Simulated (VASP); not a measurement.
The system is HfO2.

```xyz
6
Lattice="3.6043 0.0000 0.0000 0.0000 3.6043 0.0000 0.0000 0.0000 5.2636" Properties=species:S:1:pos:R:3 pbc="T T T"
Hf    1.8022    1.8022    2.6318
Hf    0.0000    0.0000    0.0000
O     0.0000    1.8022    3.6492
O     1.8022    0.0000    4.2462
O     1.8022    0.0000    1.6144
O     0.0000    1.8022    1.0174
```

| Item | Value |
| --- | --- |
| Program | VASP 6.6.1 |
| Task | relaxation of cell and atoms |
| Functional | LDA |
| Potentials or basis | VASP PAW LDA potentials, release 64 (Hf_pv, O) |
| Cutoff | 600 eV |
| k mesh | 6 × 6 × 4 |
| Occupations | fermi-dirac, width 0.02 eV |
| Spin | no spin polarisation |

At the start: pressure -16.3 GPa; volume 11.40 Å³/atom.

Question: How do energy, volume and symmetry change on relaxing?

Answer: Over 20 steps the energy falls by 46.7 meV/atom and the volume is 10.49 Å³/atom (-7.9 %); space group P4_2/nmc (No. 137, to 0.1 Å) before and after.

The path:
| step | energy change (eV) | largest force (eV/Å) | pressure (GPa) | volume (Å³) |
| --- | --- | --- | --- | --- |
| 1 | 0.0000 | 0.1505 | -16.34 | 68.38 |
| 2 | 0.4543 | 1.1373 | 37.24 | 57.51 |
| 3 | -0.2397 | 0.2580 | -0.70 | 64.09 |
| 4 | -0.2399 | 0.2697 | -0.25 | 63.98 |
| 5 | -0.2398 | 0.2792 | 0.13 | 63.90 |
| 6 | -0.2542 | 0.2406 | 0.24 | 63.66 |
| 7 | -0.2680 | 0.1630 | 0.74 | 63.09 |
| 8 | -0.2772 | 0.0618 | -0.53 | 63.22 |
| 9 | -0.2788 | 0.0038 | -1.29 | 63.30 |
| 10 | -0.2794 | 0.0040 | 0.82 | 62.77 |
| 11 | -0.2802 | 0.0033 | -0.08 | 62.99 |
| 12 | -0.2803 | 0.0089 | 0.04 | 62.96 |
| 13 | -0.2803 | 0.0087 | 0.03 | 62.96 |
| 14 | -0.2803 | 0.0096 | 0.06 | 62.95 |
| 15 | -0.2803 | 0.0091 | 0.08 | 62.96 |
| 16 | -0.2803 | 0.0089 | 0.07 | 62.96 |
| 17 | -0.2803 | 0.0066 | -0.05 | 62.98 |
| 18 | -0.2803 | 0.0075 | -0.05 | 62.98 |
| 19 | -0.2803 | 0.0058 | -0.06 | 62.97 |
| 20 | -0.2803 | 0.0009 | -0.04 | 62.96 |

Final structure:
```
Hf O
1.0
     3.52384    0.00000    0.00000
     0.00000    3.52384    0.00000
     0.00000    0.00000    5.06993
Hf O
2 4
Direct
  0.50000 0.50000 0.50000
  0.00000 0.00000 0.00000
  0.00000 0.50000 0.70614
  0.50000 0.00000 0.79385
  0.50000 0.00000 0.29386
  0.00000 0.50000 0.20614
```

Time and hardware: the LDA cell relaxation behind this (6 atoms in its input) took 11 min of wall time on one MPI rank of AMD EPYC 7R43 (Zen 3). Launch command: `mpirun -np 1 vasp_std > vasp.out`. The host was shared with other jobs, which can slow a run.
